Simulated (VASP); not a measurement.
The system is K2GaAgF6.

```
K Ga Ag F
1.0
     0.00000    4.25788    4.25788
     4.25788    0.00000    4.25788
     4.25788    4.25788    0.00000
K Ga Ag F
2 1 1 6
Cartesian
  2.1289 2.1289 2.1289
  6.3868 6.3868 6.3868
  0.0000 0.0000 0.0000
  4.2579 4.2579 4.2579
  4.4079 4.2579 1.8997
  6.6161 4.2579 4.4079
  4.1079 4.2579 6.6161
  4.2579 1.8997 4.2579
  4.2579 6.6161 4.2579
  1.8997 4.2579 4.1079
```

```yaml
Program: VASP 6.6.1
Task: relaxation of the atoms
Functional: PBEsol
Potentials_or_basis: VASP PAW PBE potentials, release 64 (K_sv, Ga_d, Ag, F)
Cutoff: 520 eV
k_mesh: 6 × 6 × 6
Occupations: gaussian, width 0.05 eV
Spin: no spin polarisation
```

At the start: pressure -0.2 GPa; volume 15.44 Å³/atom.

Task: Where does the relaxation end?

Result: Over 22 steps the energy falls by 6.9 meV/atom at a fixed cell; space group I4/m (No. 87, to 0.1 Å) before and after.

Step by step:
```
step  energy change (eV)  largest force (eV/Å)  pressure (GPa)
   1              0.0000                0.0647           -0.20
   2             -0.0010                0.0629           -0.26
   3             -0.0021                0.0971           -0.44
   4             -0.0026                0.0953           -0.44
   5             -0.0041                0.1001           -0.44
   6             -0.0072                0.1153           -0.45
   7             -0.0132                0.1456           -0.48
   8             -0.0246                0.2072           -0.55
   9             -0.0420                0.3313           -0.76
  10             -0.0156                0.5883           -1.41
  11             -0.0451                0.3801           -0.86
  12             -0.0487                0.3558           -0.86
  13             -0.0573                0.2806           -0.89
  14             -0.0632                0.1324           -0.94
  15             -0.0634                0.1553           -0.94
  16             -0.0649                0.1318           -0.91
  17             -0.0678                0.0614           -0.86
  18             -0.0670                0.0930           -0.72
  19             -0.0685                0.0414           -0.80
  20             -0.0688                0.0158           -0.88
  21             -0.0688                0.0189           -0.89
  22             -0.0688                0.0078           -0.88
```

Final structure:
```cif
data_structure
_symmetry_space_group_name_H-M 'P 1'
_symmetry_Int_Tables_number 1
_cell_length_a 6.0215
_cell_length_b 6.0215
_cell_length_c 6.0215
_cell_angle_alpha 60.000
_cell_angle_beta 60.000
_cell_angle_gamma 60.000
_cell_volume 154.39
loop_
_atom_site_label
_atom_site_type_symbol
_atom_site_fract_x
_atom_site_fract_y
_atom_site_fract_z
_atom_site_occupancy
K1 K 0.25000 0.25000 0.25000 1
K2 K 0.75000 0.75000 0.75000 1
Ga1 Ga 0.00000 0.00000 0.00000 1
Ag1 Ag 0.50000 0.50000 0.50000 1
F1 F 0.16765 0.27015 0.83235 1
F2 F 0.27015 0.83235 0.72985 1
F3 F 0.83235 0.72985 0.16765 1
F4 F 0.22453 0.77547 0.22453 1
F5 F 0.77547 0.22453 0.77547 1
F6 F 0.72985 0.16765 0.27015 1
```

Caveat: the PAW data sets were made with another functional, which shifts forces and pressure a little.

Timing: the PBEsol relaxation behind this (10 atoms in its input) took 30 min of wall time on 4 MPI ranks of Intel Xeon Platinum 8375C (Ice Lake). Command: `mpirun -np 4 vasp_std > vasp.out`. The host was shared with other jobs, which can slow a run.
